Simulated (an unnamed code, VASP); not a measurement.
# Two plane-wave programs on WS2

The input INCAR:

```
SYSTEM = WS2
PREC = Accurate ; ENCUT = 520
EDIFF = 1E-7 ; ISMEAR = 0
SIGMA = 0.02 ; LREAL = Auto
LASPH = .TRUE. ; NELM = 80
ALGO = Normal ; ISIF = 2
LWAVE = .FALSE. ; LCHARG = .FALSE.
LDIPOL = .TRUE. ; IDIPOL = 3
DIPOL = 0.5 0.5 0.500 ; GGA = PE
NBANDS = 136 ; LUSENCCL = .FALSE.
```

KPOINTS

```
Automatic mesh
0
G
  4 4 1
  0 0 0
```

Contents of POSCAR:

```
WS2
1.0
    9.4650000000      0.0000000000      0.0000000000
   -4.7325000000      8.1969304468      0.0000000000
    0.0000000000      0.0000000000     21.1400000000
W S
9 18
Direct
    0.1111111111      0.2222222222      0.5000000000
    0.1111111111      0.5555555556      0.5000000000
    0.1111111111      0.8888888889      0.5000000000
    0.4444444444      0.2222222222      0.5000000000
    0.4444444444      0.5555555556      0.5000000000
    0.4444444444      0.8888888889      0.5000000000
    0.7777777778      0.2222222222      0.5000000000
    0.7777777778      0.5555555556      0.5000000000
    0.7777777778      0.8888888889      0.5000000000
    0.2222222222      0.1111111111      0.5742667928
    0.2222222222      0.1111111111      0.4257332072
    0.2222222222      0.4444444444      0.5742667928
    0.2222222222      0.4444444444      0.4257332072
    0.2222222222      0.7777777778      0.5742667928
    0.2222222222      0.7777777778      0.4257332072
    0.5555555556      0.1111111111      0.5742667928
    0.5555555556      0.1111111111      0.4257332072
    0.5555555556      0.4444444444      0.5742667928
    0.5555555556      0.4444444444      0.4257332072
    0.5555555556      0.7777777778      0.5742667928
    0.5555555556      0.7777777778      0.4257332072
    0.8888888889      0.1111111111      0.5742667928
    0.8888888889      0.1111111111      0.4257332072
    0.8888888889      0.4444444444      0.5742667928
    0.8888888889      0.4444444444      0.4257332072
    0.8888888889      0.7777777778      0.5742667928
    0.8888888889      0.7777777778      0.4257332072
```

Input for the unnamed code:

```yaml
crystal:
  lattice:
    - [9.465, 0.0, 0.0]
    - [-4.7325, 8.1969304468, 0.0]
    - [0.0, 0.0, 21.14]
  atoms:
    - { symbol: W, position: [0.1111111111, 0.2222222222, 0.5] }
    - { symbol: S, position: [0.2222222222, 0.1111111111, 0.5742667928] }
    - { symbol: S, position: [0.2222222222, 0.1111111111, 0.4257332072] }
    - { symbol: W, position: [0.1111111111, 0.5555555556, 0.5] }
    - { symbol: S, position: [0.2222222222, 0.4444444444, 0.5742667928] }
    - { symbol: S, position: [0.2222222222, 0.4444444444, 0.4257332072] }
    - { symbol: W, position: [0.1111111111, 0.8888888889, 0.5] }
    - { symbol: S, position: [0.2222222222, 0.7777777778, 0.5742667928] }
    - { symbol: S, position: [0.2222222222, 0.7777777778, 0.4257332072] }
    - { symbol: W, position: [0.4444444444, 0.2222222222, 0.5] }
    - { symbol: S, position: [0.5555555556, 0.1111111111, 0.5742667928] }
    - { symbol: S, position: [0.5555555556, 0.1111111111, 0.4257332072] }
    - { symbol: W, position: [0.4444444444, 0.5555555556, 0.5] }
    - { symbol: S, position: [0.5555555556, 0.4444444444, 0.5742667928] }
    - { symbol: S, position: [0.5555555556, 0.4444444444, 0.4257332072] }
    - { symbol: W, position: [0.4444444444, 0.8888888889, 0.5] }
    - { symbol: S, position: [0.5555555556, 0.7777777778, 0.5742667928] }
    - { symbol: S, position: [0.5555555556, 0.7777777778, 0.4257332072] }
    - { symbol: W, position: [0.7777777778, 0.2222222222, 0.5] }
    - { symbol: S, position: [0.8888888889, 0.1111111111, 0.5742667928] }
    - { symbol: S, position: [0.8888888889, 0.1111111111, 0.4257332072] }
    - { symbol: W, position: [0.7777777778, 0.5555555556, 0.5] }
    - { symbol: S, position: [0.8888888889, 0.4444444444, 0.5742667928] }
    - { symbol: S, position: [0.8888888889, 0.4444444444, 0.4257332072] }
    - { symbol: W, position: [0.7777777778, 0.8888888889, 0.5] }
    - { symbol: S, position: [0.8888888889, 0.7777777778, 0.5742667928] }
    - { symbol: S, position: [0.8888888889, 0.7777777778, 0.4257332072] }
scf:
  occupations: { method: gaussian, width: 0.02 }
output:
  forces: true
hamiltonian:
  xc: pbe
kpoints:
  mp_grid: { grid: [4, 4, 1] }
efield:
  axis: 3
  dipole_correction: true
```

Alike in both runs: task single point; functional PBE; k mesh 4 × 4 × 1; occupations gaussian, width 0.02 eV; no spin polarisation.

|  | VASP | unnamed code |
| --- | --- | --- |
| version | VASP 6.6.1 | unnamed code |
| potentials or method | VASP PAW PBE potentials, release 64 (W_sv, S) | scalar-relativistic, plane waves, PAW |
| plane-wave cutoff (eV) | 520 | 420 |
| valence electrons in the cell | 234 | 234 |

```csv
,VASP,unnamed code,unnamed code less VASP
gap on the k mesh at the Fermi level (eV),1.92,1.92,-0.004
least direct gap on the mesh (eV),1.92,1.92,-0.004
rms of the force components (eV/Å),0.121,0.120,-0.0013
```

Neither program's run includes spin-orbit coupling.

Run times:

|  | unnamed code | VASP |
| --- | --- | --- |
| wall time | 29 s | not given |
| run on | 8 threads | 1 MPI rank |
| processor | Arm Neoverse N1 | AMD EPYC 7R13 (Zen 3) |
| GPUs | none | 1 NVIDIA H100 GPU |
| launch command | `dft run input.yaml --threads 8 --pin off --max-ram 14336MiB --backend cpu --events-out ev --progress --plain --runs-dir out` | `mpirun -np 1 vasp_std > vasp.out` |

Each time is that of a single run on a shared host, so it is rough. A run may also have computed things that aren't shown. The unnamed code was a development build.
